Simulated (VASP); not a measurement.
Wanted: the native input for a VASP 6.6.1 run.

* Task: single point
* Functional: BLYP
* Potentials or basis: VASP PAW PBE potentials, release 64 (Fe, O)
* Cutoff: 600 eV
* k mesh: 7 × 7 × 7
* Occupations: fermi-dirac, width 0.05 eV
* Spin: collinear spin, ferromagnetic start
* Starting moments: [3.0, 3.0, 3.0, 3.0, 0.0, 0.0, 0.0, 0.0, 0.0, 0.0] μB
* Dipole correction: no
* Further INCAR settings: ALGO = Normal; EDIFF = 1e-06; NBANDS = 49

The structure of Fe2O3 lies in POSCAR:

```
Fe2O3
1.0
    2.4201903029      1.3972975229      4.4726389211
   -2.4201903029      1.3972975229      4.4726389211
    0.0000000000     -2.7945950457      4.4726389211
Fe O
4 6
Direct
    0.3461247991      0.3461247991      0.3461247991
    0.1538752009      0.1538752009      0.1538752009
    0.6538752009      0.6538752009      0.6538752009
    0.8461247991      0.8461247991      0.8461247991
    0.5621975367      0.2500000000      0.9378024633
    0.2500000000      0.9378024633      0.5621975367
    0.9378024633      0.5621975367      0.2500000000
    0.4378024633      0.7500000000      0.0621975367
    0.7500000000      0.0621975367      0.4378024633
    0.0621975367      0.4378024633      0.7500000000
```

One way to write it, as run:

INCAR

```
AGGAC = 1.0 ; AGGAX = 1.0
ALDAC = 0.0 ; ALDAX = 1.0
ALGO = Normal ; EDIFF = 1E-6
ENCUT = 600 ; GGA = B5
GGA_COMPAT = False ; ISIF = 2
ISMEAR = -1 ; ISPIN = 2
LASPH = True ; LCHARG = False
LMAXMIX = 4 ; LORBIT = 11
LREAL = False ; LWAVE = False
MAGMOM = 3 3 3 3 0 0 0 0 0 0 ; NBANDS = 49
NELM = 200 ; PREC = Accurate
SIGMA = 0.05
```

KPOINTS

```
k-points
0
Gamma
  7 7 7
```

Potentials or basis: VASP PAW PBE potentials, release 64 (Fe, O).

Launch:

```bash
$ cat potpaw_PBE.64/Fe/POTCAR potpaw_PBE.64/O/POTCAR > POTCAR
$ mpirun -np 1 vasp_std > vasp.out
```

Results of the run:

The pressure is 1.3 GPa and the largest force is 0.034 eV/Å. The band gap on the k mesh is zero (filled and empty bands overlap), the net moment is 4.00 μB per cell and the site moments are Fe +0.94; O +0.03 μB. The valence electrons inside the program's atomic spheres are Fe 7.25; O 5.00.

Caveat: the PAW data sets were made with another functional, which shifts forces and pressure a little; semilocal functionals often make such compounds metallic where correlation or magnetic order opens a gap, which also shifts bond lengths; the run started ferromagnetic, and an antiferromagnetic order may lie lower in energy.

Run time: 22 min on 1 thread of Oxide Virtual Turin-like Processor, with other jobs on the host, peak memory 0.5 GiB.
